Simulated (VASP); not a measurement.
Set up this calculation in VASP 6.6.1, as the native input.

* Task: single point
* Functional: LDA
* Potentials or basis: VASP PAW LDA potentials, release 64 (Si, O_h)
* Cutoff: 1340 eV
* k mesh: 6 × 6 × 10
* Occupations: gaussian, width 0.05 eV
* Spin: no spin polarisation
* Dipole correction: no
* Further INCAR settings: ALGO = Normal; EDIFF = 1e-06; NBANDS = 25

The structure of SiO2 lies in POSCAR:

```
SiO2
1.0
    4.2690235807      0.0000000000      0.0000000000
    0.0000000000      4.2690235807      0.0000000000
    0.0000000000      0.0000000000      2.2792316897
Si O
2 4
Direct
    0.5000000000      0.5000000000      0.5000000000
    0.0000000000      0.0000000000      0.0000000000
    0.6944252994      0.6944252994      0.0000000000
    0.1944252994      0.8055747006      0.5000000000
    0.3055747006      0.3055747006      0.0000000000
    0.8055747006      0.1944252994      0.5000000000
```

The input as run:

INCAR

```
SYSTEM = SiO2
PREC     = Accurate       ! precision mode
ENCUT    = 1340           ! plane-wave cutoff, eV
EDIFF    = 1E-6           ! SCF threshold, eV
ISMEAR   = 0              ! smearing method
SIGMA    = 0.05           ! smearing width, eV
LREAL    = .FALSE.        ! projectors in reciprocal space
LASPH    = .TRUE.         ! aspherical terms in the spheres
NELM     = 120            ! most SCF steps
ALGO     = Normal         ! electronic algorithm
ISIF     = 2              ! what is computed and relaxed
LWAVE    = .FALSE.        ! write WAVECAR
LCHARG   = .FALSE.        ! write CHGCAR
GGA      = CA             ! functional
NBANDS   = 25             ! bands
GGA_COMPAT= .FALSE.
```

KPOINTS

```
regular mesh
0
G
  6 6 10
  0 0 0
```

Potentials or basis: VASP PAW LDA potentials, release 64 (Si, O_h).

The run is started by

```bash
$ cat potpaw_LDA.64/Si/POTCAR potpaw_LDA.64/O_h/POTCAR > POTCAR
$ mpirun -np 1 vasp_std > vasp.out
```

Results of the run:

```json
{"Pressure": "62.3 GPa", "Largest force": "0.379 eV/Å", "Band gap on the k mesh": "7.30 eV"}
```

Caveat: the stress differs along the axes, from 14 to 160 GPa.

It took 2.5 min on 1 thread of Intel(R) Xeon(R) Platinum 8488C (Sapphire Rapids), on a shared host, peak memory 0.33 GiB.
